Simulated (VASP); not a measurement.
Runs of VASP 6.6.1 on ReS. The structure is that of space group Pm-3m (No. 221), or close to it. The cells are those of the table. 

```csv
task,level,spin,cell,cutoff (eV),second try,gap on the mesh (eV),pressure (GPa),moment (μB)
relaxation of cell and atoms,PBE,off,"relaxed from a = 2.976 Å, 2 atoms",600,-,none,0.0,-
single point,r2SCAN,collinear,"a = 2.976 Å, 2 atoms",580,crashed,none,-2.7,0.00
single point,PBE,collinear,"a = 2.976 Å, 2 atoms",520,-,none,0.9,0.00
single point,PBE,off,"a = 2.976 Å, 2 atoms",520,-,none,(a),-
```

Alike in all rows: potentials or basis VASP PAW PBE potentials, release 64 (Re, S); k mesh 14 × 14 × 14; smearing gaussian 0.1 eV.

**Question.** Fill in the values left out.

**Answer.** (a) 1.0.

Caveats: spin-orbit coupling is left out, which moves the levels of the heavy elements; an odd number of electrons without spin polarisation forces a metal (at least some runs); a magnetic or distorted state may lie lower (at least some runs); the PAW data sets were made with another functional, which shifts forces and pressure a little (at least some runs).

A k mesh can miss the band edges, and the runs leave out spin-orbit coupling on Re.

A gap of «none» marks levels without a gap at the run's occupations.

Wall times with 2 atoms in the input: r2SCAN single point, 76 s on 4 MPI ranks of Intel Xeon 6975P-C (Granite Rapids); PBE cell relaxation, 88 s on one MPI rank of virtual AMD Turin; PBE single point (2 runs), 77 s to 2.9 min each on one MPI rank of virtual AMD Turin. Each time covers all that its run computed. The hosts were shared, so the times are rough.
